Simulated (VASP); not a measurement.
# HfO2 (Fm-3m) in VASP: further runs

HfO2 is run at these levels: revPBE+D3(BJ), r2SCAN+D4; tasks: single point.

All numbers are computed with VASP 6.6.1; they aren't measurements. Logs are shortened: lines on timing, memory, paths and dates and some standing lists are left out, and cuts for length are marked.

### Step 1. The cell of the first run

It takes space group Fm-3m (No. 225, cubic). The conventional cell has a = 5.050 Å, b = 5.050 Å, c = 5.050 Å, α = 90.00°, β = 90.00°, γ = 90.00°. Within 2.9 Å of Hf (site symmetry m-3m) lie 8 O at 2.19 Å. O (site symmetry -43m) has 4 Hf at 2.19 Å and 6 O at 2.53 Å within 2.9 Å.

### Step 2. Single point, revPBE+D3(BJ) (10.74 Å³/atom)

Contents of INCAR:

```
ALGO = Normal ; EDIFF = 1E-6
ENCUT = 600 ; GGA = RE
GGA_COMPAT = F ; ISIF = 2
ISMEAR = 0 ; IVDW = 12
LASPH = T ; LCHARG = F
LREAL = F ; LWAVE = F
NBANDS = 18 ; NELM = 120
PREC = Accurate ; SIGMA = 0.05
```

Contents of KPOINTS:

```
k-points
0
Gamma
  8 8 8
```

Contents of POSCAR:

```
HfO2
1.0
    0.0000000000      2.5252167647      2.5252167647
    2.5252167647      0.0000000000      2.5252167647
    2.5252167647      2.5252167647      0.0000000000
Hf O
1 2
Direct
    0.0000000000      0.0000000000      0.0000000000
    0.2500000000      0.2500000000      0.2500000000
    0.7500000000      0.7500000000      0.7500000000
```

Potentials or basis: VASP PAW PBE potentials, release 64 (Hf_pv, O).

Started as:

```
> cat potpaw_PBE.64/Hf_pv/POTCAR potpaw_PBE.64/O/POTCAR > POTCAR
> mpirun -np 1 vasp_std > vasp.out
```

OUTCAR:

```text
EDIFF = 1E-6
   ENCUT = 600
   GGA = RE
   ISIF = 2
   ISMEAR = 0
   IVDW = 12
   LASPH = T
   LREAL = F
   NELM = 120
   PREC = Accurate
 IVDW          = 12

 ion  position               nearest neighbor table
   1  0.000  0.000  0.000-   3 2.19   3 2.19   3 2.19   2 2.19   3 2.19   2 2.19   2 2.19   2 2.19

   2  0.250  0.250  0.250-   1 2.19   1 2.19   1 2.19   1 2.19
   3  0.750  0.750  0.750-   1 2.19   1 2.19   1 2.19   1 2.19

  LATTYP: Found a face centered cubic cell.
 ALAT       =     5.0504335294

  Lattice vectors:

 A1 = (   0.0000000000,   2.5252167647,   2.5252167647)
 A2 = (   2.5252167647,   0.0000000000,   2.5252167647)
 A3 = (   2.5252167647,   2.5252167647,   0.0000000000)

Analysis of symmetry for initial positions (statically):
=====================================================================
 Subroutine PRICEL returns:
 Original cell was already a primitive cell.

 Routine SETGRP: Setting up the symmetry group for a
 face centered cubic supercell.

 Subroutine GETGRP returns: Found 48 space group operations
 (whereof 48 operations were pure point group operations)
 out of a pool of 48 trial point group operations.

The static configuration has the point symmetry O_h .

Analysis of symmetry for dynamics (positions and initial velocities):
=====================================================================
 Subroutine PRICEL returns:
 Original cell was already a primitive cell.

 Routine SETGRP: Setting up the symmetry group for a
 face centered cubic supercell.

 Subroutine GETGRP returns: Found 48 space group operations
 (whereof 48 operations were pure point group operations)
 out of a pool of 48 trial point group operations.

The dynamic configuration has the point symmetry O_h .

 Subroutine INISYM returns: Found 48 space group operations
 (whereof 48 operations are pure point group operations),
 and found     1 'primitive' translations

----------------------------------------------------------------------------------------

                                     Primitive cell

  volume of cell :      32.2052

  direct lattice vectors                    reciprocal lattice vectors
     0.000000000  2.525216765  2.525216765    -0.198002804  0.198002804  0.198002804
     2.525216765  0.000000000  2.525216765     0.198002804 -0.198002804  0.198002804
     2.525216765  2.525216765  0.000000000     0.198002804  0.198002804 -0.198002804

  length of vectors
     3.571195797  3.571195797  3.571195797     0.342950916  0.342950916  0.342950916

  position of ions in fractional coordinates (direct lattice)
     0.000000000  0.000000000  0.000000000
     0.250000000  0.250000000  0.250000000
     0.750000000  0.750000000  0.750000000

  ion indices of the primitive-cell ions
   primitive index   ion index
                 1           1
                 2           2
                 3           3

----------------------------------------------------------------------------------------

 KPOINTS: k-points

Automatic generation of k-mesh.
 Grid dimensions read from file:
 generate k-points for:    8    8    8

 Generating k-lattice:

  Cartesian coordinates                     Fractional coordinates (reciprocal lattice)
    -0.024750350  0.024750350  0.024750350     0.125000000  0.000000000  0.000000000
     0.024750350 -0.024750350  0.024750350     0.000000000  0.125000000  0.000000000
     0.024750350  0.024750350 -0.024750350     0.000000000  0.000000000  0.125000000

  Length of vectors
     0.042868865  0.042868865  0.042868865

  Shift w.r.t. Gamma in fractional coordinates (k-lattice)
     0.000000000  0.000000000  0.000000000

 Subroutine IBZKPT returns following result:
 ===========================================

 Found     29 irreducible k-points:

 Following reciprocal coordinates:
            Coordinates               Weight
  0.000000  0.000000  0.000000      1.000000
  0.125000  0.000000  0.000000      8.000000
  0.250000  0.000000  0.000000      8.000000
  0.375000  0.000000  0.000000      8.000000
  0.500000  0.000000  0.000000      4.000000
  0.125000  0.125000  0.000000      6.000000
[... 16 lines left out ...]
  0.500000  0.250000  0.125000     48.000000
 -0.375000  0.250000  0.125000     24.000000
 [... further k-points ...]
   k-points           NKPTS =     29   k-points in BZ     NKDIM =     29   number of bands    NBANDS=     18
   number of dos      NEDOS =    301   number of ions     NIONS =      3
   total plane-waves  NPLWV =  27000
   dimension x,y,z NGX =    30 NGY =   30 NGZ =   30
   dimension x,y,z NGXF=    60 NGYF=   60 NGZF=   60
   ions per type =               1   2
   NGX,Y,Z   is equivalent  to a cutoff of  13.97, 13.97, 13.97 a.u.
   NGXF,Y,Z  is equivalent  to a cutoff of  27.93, 27.93, 27.93 a.u.
 SYSTEM =  unknown system
   PREC   = accura    normal or accurate (medium, high low for compatibility)
   ISTART =      0    job   : 0-new  1-cont  2-samecut
   ICHARG =      2    charge: 1-file 2-atom 10-const
   ISPIN  =      1    spin polarized calculation?
   LNONCOLLINEAR =      F non collinear calculations
   LSORBIT =      F    spin-orbit coupling
   LASPH  =      T    aspherical Exc in radial PAW
   ENCUT  =  600.0 eV  44.10 Ry    6.64 a.u.   7.13  7.13  7.13*2*pi/ulx,y,z
   NELM   =    120;   NELMIN=  2; NELMDL= -5     # of ELM steps
   EDIFF  = 0.1E-05   stopping-criterion for ELM
   LREAL  =      F    real-space projection
   EDIFFG = 0.1E-04   stopping-criterion for IOM
   NSW    =      0    number of steps for IOM
   IBRION =     -1    ionic relax: 0-MD 1-quasi-New 2-CG
   NFREE  =      0    steps in history (QN), initial steepest desc. (CG)
   ISIF   =      2    stress and relaxation
   ISYM   =      2    0-nonsym 1-usesym 2-fastsym
   POTIM  = 0.5000    time-step for ionic-motion
   TEBEG  =    0.0;   TEEND  =   0.0 temperature during run
   PSTRESS=    0.0 pullay stress
   NELECT =      22.0000    total number of electrons
   NUPDOWN=      -1.0000    fix difference up-down
   EMIN   =  10.00;   EMAX   =-10.00  energy-range for DOS
   EFERMI =   0.00;   METHOD = LEGACY
   ISMEAR =     0;   SIGMA  =   0.05  broadening in eV -4-tet -1-fermi 0-gaus
   EFERMI_NEDOS =   21; number of points for ismear=-14 and -15
   IALGO  =     38    algorithm
   IMIX   =      4    mixing-type and parameters
     AMIX     =   0.40;   BMIX     =  1.00
     AMIX_MAG =   1.60;   BMIX_MAG =  1.00
  volume/ion in A,a.u.               =      10.74        72.44
  Fermi-wavevector in a.u.,A,eV,Ry     =   1.441807  2.724620 28.283883  2.078807
  Thomas-Fermi vector in A             =   2.560398
   LORBIT       =      0    0 simple, 1 ext, 2 COOP (PROOUT), +10 PAW based schemes
   GGA     = RE    functional components
   LHFCALC =     F    Hartree Fock is set to
   AEXX    =    0.0000 exact exchange contribution
   IVDW    =    12    specifies the selected vdW correction
   LEPSILON=     F    determine dielectric tensor
   LRPA    =     F    only Hartree local field effects (RPA)
 non-spin polarized calculation
 Gauss-broadening in eV      SIGMA  =   0.05
  energy-cutoff  :      600.00
  volume of cell :       32.21
 maximum number of plane-waves:      1090
 NGX is ok and might be reduce to    30
   NGX = 15   NGY = 15   NGZ = 15

 number of electron      21.9999999 magnetization

 Free energy of the ion-electron system (eV)
  ---------------------------------------------------
  ext. energy  EPLUGINS =         0.00000000
  ---------------------------------------------------
  free energy    TOTEN  =       -29.07860988 eV

  energy without entropy =      -29.07860988  energy(sigma->0) =      -29.07860988

 E-fermi :   4.7490     XC(G=0): -11.7579

 val. band max:        4.4813265761   @ k =   0.5000   0.5000   0.0000
 cond. band min:       8.3953585756   @ k =   0.5000   0.5000   0.0000
 fundamental gap:      3.9140319996
 Fermi energy:         4.7489775098

 k-point     1 :       0.0000    0.0000    0.0000
  band No.  band energies     occupation
      1     -25.1930      2.00000
      2     -25.1930      2.00000
      3     -25.1930      2.00000
      4     -14.3772      2.00000
      5     -11.3178      2.00000
      6      -0.9222      2.00000
[... 10 lines left out ...]
     17      15.0610      0.00000
     18      18.0893      0.00000

 k-point     2 :       0.1250    0.0000    0.0000
  band No.  band energies     occupation
      1     -25.2640      2.00000
      2     -25.2007      2.00000
      3     -25.2007      2.00000
      4     -14.1649      2.00000
      5     -11.4899      2.00000
      6      -0.7697      2.00000
[... 10 lines left out ...]
     17      14.7908      0.00000
     18      18.0744      0.00000

 k-point     3 :       0.2500    0.0000    0.0000
  band No.  band energies     occupation
      1     -25.4283      2.00000
      2     -25.2191      2.00000
      3     -25.2191      2.00000
      4     -13.6646      2.00000
      5     -11.8345      2.00000
      6      -0.3922      2.00000
[... 10 lines left out ...]
     17      14.3052      0.00000
     18      17.3862      0.00000

 k-point     4 :       0.3750    0.0000    0.0000
  band No.  band energies     occupation
      1     -25.5838      2.00000
      2     -25.2374      2.00000
      3     -25.2374      2.00000
      4     -13.2446      2.00000
      5     -12.0216      2.00000
      6      -0.0162      2.00000
[... 375 lines left out ...]
      4     -13.2330      2.00000
      5     -12.0948      2.00000
      6      -0.3825      2.00000
[... 10 lines left out ...]
     17      14.5349      0.00000
     18      17.9305      0.00000

 k-point    23 :       0.5000    0.2500    0.1250
  band No.  band energies     occupation
      1     -25.5543      2.00000
      2     -25.3520      2.00000
      3     -25.2634      2.00000
      4     -12.8492      2.00000
      5     -12.2414      2.00000
      6      -0.3765      2.00000
[... 10 lines left out ...]
     17      15.4649      0.00000
     18      17.8129      0.00000

 k-point    24 :      -0.3750    0.2500    0.1250
  band No.  band energies     occupation
      1     -25.5839      2.00000
      2     -25.3753      2.00000
      3     -25.2737      2.00000
      4     -12.7714      2.00000
      5     -12.2037      2.00000
      6      -0.3770      2.00000
[... 10 lines left out ...]
     17      15.6684      0.00000
     18      17.8242      0.00000

 [... further k-points ...]

------------------------ aborting loop because EDIFF is reached ----------------------------------------

 Edisp (eV)   -1.36503

 E8    (eV) :    -0.9406

  FORCE on cell =-STRESS in cart. coord.  units (eV):
  Direction    XX          YY          ZZ          XY          YZ          ZX
  --------------------------------------------------------------------------------------
  -------------------------------------------------------------------------------------
  Total      -0.10050    -0.10050    -0.10050     0.00000    -0.00000    -0.00000
  in kB      -4.99974    -4.99974    -4.99974     0.00000    -0.00000    -0.00000
  external pressure =       -5.00 kB  Pullay stress =        0.00 kB

 VOLUME and BASIS-vectors are now :
 -----------------------------------------------------------------------------
  energy-cutoff  :      600.00
  volume of cell :       32.21
      direct lattice vectors                 reciprocal lattice vectors
     0.000000000  2.525216765  2.525216765    -0.198002804  0.198002804  0.198002804
     2.525216765  0.000000000  2.525216765     0.198002804 -0.198002804  0.198002804
     2.525216765  2.525216765  0.000000000     0.198002804  0.198002804 -0.198002804

 POSITION                                       TOTAL-FORCE (eV/Angst)
 -----------------------------------------------------------------------------------
      0.00000      0.00000      0.00000        -0.000000      0.000000      0.000000
      1.26261      1.26261      1.26261         0.000000      0.000000      0.000000
      3.78783      3.78783      3.78783        -0.000000     -0.000000     -0.000000
 -----------------------------------------------------------------------------------
    total drift:                                0.000000     -0.000000      0.000000

  FREE ENERGIE OF THE ION-ELECTRON SYSTEM (eV)
  ---------------------------------------------------
  free  energy   TOTEN  =       -30.4436434877 eV

  energy  without entropy=      -30.4436434877  energy(sigma->0) =      -30.44364349
```

Wall time 25 s (1 thread of Intel Xeon 8481C, shared host); peak memory 0.19 GiB.

Results:

```yaml
Free_energy: -30.4436 eV
Pressure: -0.5 GPa
Band_gap_on_the_k_mesh: 3.91 eV
Dispersion_energy_per_atom: -0.455 eV
```

Levels at points of the mesh, in eV from the valence-band top:
| k point | band 9 | band 10 | band 11 | band 12 | band 13 | band 14 |
| --- | --- | --- | --- | --- | --- | --- |
| (0.00, 0.00, 0.00) | -0.61 | -0.61 | -0.61 | 3.97 | 3.97 | 6.05 |
| (0.50, 0.00, 0.00) | -2.74 | -1.84 | -1.84 | 4.71 | 4.71 | 7.10 |
| (0.50, 0.50, 0.00) | -1.54 | -1.54 | 0.00 | 3.91 | 5.62 | 6.75 |

Caveat: the PAW data sets were made with another functional, which shifts forces and pressure a little; spin-orbit coupling is left out, which moves the levels of the heavy elements.

### Step 3. Single point, revPBE+D3(BJ) (10.67 Å³/atom)

This run uses another cell than the first one, of 10.67 Å³/atom.

Contents of INCAR:

```
ALGO = Normal
EDIFF = 1E-6
ENCUT = 600
GGA = RE
GGA_COMPAT = F
ISIF = 2
ISMEAR = 0
IVDW = 12
LASPH = T
LCHARG = F
LREAL = F
LWAVE = F
NBANDS = 18
NELM = 120
PREC = Accurate
SIGMA = 0.05
```

KPOINTS is that of step 2.

Contents of POSCAR:

```
HfO2
1.0
    0.0000000000      2.5204352521      2.5204352521
    2.5204352521      0.0000000000      2.5204352521
    2.5204352521      2.5204352521      0.0000000000
Hf O
1 2
Direct
    0.0000000000      0.0000000000      0.0000000000
    0.2500000000      0.2500000000      0.2500000000
    0.7500000000      0.7500000000      0.7500000000
```

Potentials or basis: VASP PAW PBE potentials, release 64 (Hf_pv, O).

Started as:

```
> cat potpaw_PBE.64/Hf_pv/POTCAR potpaw_PBE.64/O/POTCAR > POTCAR
> mpirun -np 1 vasp_std > vasp.out
```

Wall time 15 s (1 thread of Intel Xeon (Emerald Rapids), shared host); peak memory 0.18 GiB.

The run converged. Its results:

| Property | Result |
| --- | --- |
| Free energy | -30.4428 eV |
| Pressure | 1.0 GPa |
| Band gap on the k mesh | 3.93 eV |
| Dispersion energy per atom | -0.458 eV |

Levels at points of the mesh, in eV from the valence-band top:
| k point | band 9 | band 10 | band 11 | band 12 | band 13 | band 14 |
| --- | --- | --- | --- | --- | --- | --- |
| (0.00, 0.00, 0.00) | -0.61 | -0.61 | -0.61 | 3.98 | 3.98 | 6.09 |
| (0.50, 0.00, 0.00) | -2.75 | -1.85 | -1.85 | 4.73 | 4.73 | 7.16 |
| (0.50, 0.50, 0.00) | -1.55 | -1.55 | 0.00 | 3.93 | 5.65 | 6.80 |

Caveat: the PAW data sets were made with another functional, which shifts forces and pressure a little; spin-orbit coupling is left out, which moves the levels of the heavy elements.

### Step 4. Single point, r2SCAN+D4

This run uses another cell than the first one, of 11.15 Å³/atom.

Contents of POSCAR:

```
HfO2
1.0
    0.0000000000      2.5575019374      2.5575019374
    2.5575019374      0.0000000000      2.5575019374
    2.5575019374      2.5575019374      0.0000000000
Hf O
1 2
Direct
    0.0000000000      0.0000000000      0.0000000000
    0.2500000000      0.2500000000      0.2500000000
    0.7500000000      0.7500000000      0.7500000000
```

Contents of INCAR.step1:

```
PREC = Accurate ; ENCUT = 660
ISMEAR = 0 ; SIGMA = 0.05
LREAL = False ; LASPH = True
NELM = 120 ; NBANDS = 18
GGA = PE ; ALGO = Normal
EDIFF = 1E-5 ; LWAVE = True
LCHARG = False ; GGA_COMPAT = False
```

Contents of INCAR.step2:

```
PREC = Accurate ; ENCUT = 660
EDIFF = 1E-6 ; ISMEAR = 0
SIGMA = 0.05 ; LREAL = False
LASPH = True ; NELM = 120
ALGO = Normal ; ISIF = 2
LWAVE = False ; LCHARG = False
METAGGA = R2SCAN ; LMIXTAU = True
IVDW = 13 ; VDW_S6 = 1.0
VDW_S8 = 0.6018749 ; VDW_A1 = 0.51559235
VDW_A2 = 5.77342911 ; NBANDS = 18
ISTART = 1 ; GGA_COMPAT = False
```

Contents of KPOINTS:

```
regular mesh
0
Gamma
  8 8 8
```

Started as:

```
> cat potpaw_PBE.64/Hf_pv/POTCAR potpaw_PBE.64/O/POTCAR > POTCAR
> cp INCAR.step1 INCAR
> mpirun -np 1 vasp_std > vasp.out
> cp INCAR.step2 INCAR
> mpirun -np 1 vasp_std > vasp.out
```

It took 98 s on 1 thread of Intel Xeon 8481C, shared host; peak memory 0.19 GiB.

Results (log left out):

| Property | Result |
| --- | --- |
| Free energy | -68.7257 eV |
| Pressure | -13.5 GPa |
| Band gap on the k mesh | 4.22 eV |
| Dispersion energy per atom | -0.073 eV |

Levels at points of the mesh, in eV from the valence-band top:
```tsv
k point	band 7	band 8	band 9	band 10	band 11	band 12	band 13	band 14	band 15	band 16
(0.00, 0.00, 0.00)	-5.27	-5.27	-0.62	-0.62	-0.62	4.33	4.33	6.25	10.66	10.66
(0.50, 0.00, 0.00)	-4.23	-3.02	-2.74	-1.86	-1.86	5.00	5.00	7.24	9.52	9.65
(0.50, 0.50, 0.00)	-3.51	-3.51	-1.51	-1.51	0.00	4.22	5.86	6.92	8.43	8.43
```

Caveat: the cell stands under tension; the PAW data sets were made with another functional, which shifts forces and pressure a little; spin-orbit coupling is left out, which moves the levels of the heavy elements. A k mesh can miss the band edges.

### Step 5. Single point, r2SCAN+D4 (11.16 Å³/atom)

This run uses another cell than the first one, of 11.16 Å³/atom.

Contents of POSCAR:

```
HfO2
1.0
    0.0000000000      2.5583229806      2.5583229806
    2.5583229806      0.0000000000      2.5583229806
    2.5583229806      2.5583229806      0.0000000000
Hf O
1 2
Direct
    0.0000000000      0.0000000000      0.0000000000
    0.2500000000      0.2500000000      0.2500000000
    0.7500000000      0.7500000000      0.7500000000
```

Contents of INCAR.step1:

```
PREC = Accurate
ENCUT = 660
ISMEAR = 0
SIGMA = 0.05
LREAL = F
LASPH = T
NELM = 120
NBANDS = 18
GGA = PE
ALGO = Normal
EDIFF = 1E-5
LWAVE = T
LCHARG = F
GGA_COMPAT = F
```

Contents of INCAR.step2:

```
PREC = Accurate
ENCUT = 660
EDIFF = 1E-6
ISMEAR = 0
SIGMA = 0.05
LREAL = F
LASPH = T
NELM = 120
ALGO = Normal
ISIF = 2
LWAVE = F
LCHARG = T
METAGGA = R2SCAN
LMIXTAU = T
IVDW = 13
VDW_S6 = 1.0
VDW_S8 = 0.6018749
VDW_A1 = 0.51559235
VDW_A2 = 5.77342911
LELF = T
LVHAR = T
NBANDS = 18
ISTART = 1
GGA_COMPAT = F
```

Contents of KPOINTS:

```
Automatic mesh
0
Gamma
  8 8 8
```

Started as:

```
> cat potpaw_PBE.64/Hf_pv/POTCAR potpaw_PBE.64/O/POTCAR > POTCAR
> cp INCAR.step1 INCAR
> mpirun -np 1 vasp_std > vasp.out
> cp INCAR.step2 INCAR
> mpirun -np 1 vasp_std > vasp.out
```

Wall time 2.8 min (1 thread of Intel Xeon 8481C, shared host); peak memory 0.18 GiB.

Results (log left out):

```
Free energy                : -68.7230 eV
Pressure                   : -13.7 GPa
Band gap on the k mesh     : 4.22 eV
Dispersion energy per atom : -0.073 eV
```

Levels at points of the mesh, in eV from the valence-band top:
| k point | band 8 | band 9 | band 10 | band 11 | band 12 | band 13 | band 14 | band 15 |
| --- | --- | --- | --- | --- | --- | --- | --- | --- |
| (0.00, 0.00, 0.00) | -5.27 | -0.62 | -0.62 | -0.62 | 4.33 | 4.33 | 6.24 | 10.65 |
| (0.50, 0.00, 0.00) | -3.02 | -2.74 | -1.86 | -1.86 | 4.99 | 4.99 | 7.23 | 9.52 |
| (0.50, 0.50, 0.00) | -3.51 | -1.50 | -1.50 | 0.00 | 4.22 | 5.86 | 6.92 | 8.42 |

Caveat: the cell stands under tension; the PAW data sets were made with another functional, which shifts forces and pressure a little; spin-orbit coupling is left out, which moves the levels of the heavy elements. A k mesh can miss the band edges.

### Step 6. Summary

```tsv
level	cell	cutoff (eV)	gap on the mesh (eV)	pressure (GPa)
revPBE+D3(BJ)	a = 3.571 Å, angles 60.0°, 3 atoms	600	3.91	-0.5
revPBE+D3(BJ)	a = 3.564 Å, angles 60.0°, 3 atoms	600	3.93	1.0
r2SCAN+D4	a = 3.617 Å, angles 60.0°, 3 atoms	660	4.22	-13.5
r2SCAN+D4	a = 3.618 Å, angles 60.0°, 3 atoms	660	4.22	-13.7
```

Alike in all rows: task single point; potentials or basis VASP PAW PBE potentials, release 64 (Hf_pv, O); no spin polarisation; k mesh 8 × 8 × 8; smearing gaussian 0.05 eV.

Caveats: the PAW data sets were made with another functional, which shifts forces and pressure a little; spin-orbit coupling is left out, which moves the levels of the heavy elements; the cell stands under tension (at least some runs).

Absolute energies hang on the potentials; compare differences alone.
